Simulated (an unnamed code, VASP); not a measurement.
**Pb: VASP beside the unnamed code**

```xyz
4
Lattice="3.5366 0.0000 0.0000 -1.7683 3.0628 0.0000 0.0000 0.0000 11.4638" Properties=species:S:1:pos:R:3 pbc="T T T"
Pb    0.0000    0.0000   11.4638
Pb    0.0000    0.0000    5.7319
Pb    0.0000    2.0418    2.8659
Pb    1.7683    1.0209    8.5978
```

Alike in both runs: task single point; functional r2SCAN; k mesh 12 × 12 × 3; occupations fermi-dirac, width 0.1 eV; no spin polarisation.

|  | VASP | unnamed code |
| --- | --- | --- |
| version | VASP 6.6.1 | unnamed code |
| potentials or method | VASP PAW PBE potentials, release 64 (Pb_d) | plane waves (500 eV) with PAW, scalar-relativistic |
| plane-wave cutoff (eV) | 520 | 500 |
| valence electrons in the cell | 56 | 56 |

|  | VASP | unnamed code | unnamed code less VASP |
| --- | --- | --- | --- |
| pressure (GPa) | 0.0 | 0.0 | +0.01 |
| traceless stress, the component that is largest in VASP (GPa) | 0.34 | 0.34 | -0.001 |

VASP's potentials were made for PBE, not for r2SCAN. The functional is the same, so the differences come from potentials, cutoffs and numerics.

Neither program's run includes spin-orbit coupling.

Time and hardware:

|  | VASP | unnamed code |
| --- | --- | --- |
| wall time | not given | 30 s |
| run on | 1 core | 1 thread |
| processor | Intel Xeon 8259CL | Intel Xeon Platinum 8259CL (Skylake/Cascade Lake) |
| launch command | `mpirun -np 1 vasp_std > vasp.out` | `dft run input.yaml --threads 1 --pin off --max-ram 3584MiB --backend cpu --events-out ev --progress --plain --runs-dir out` |

Each run was timed once on a shared host, so it is rough. A time includes anything else that the run computed. The unnamed code was a development build.
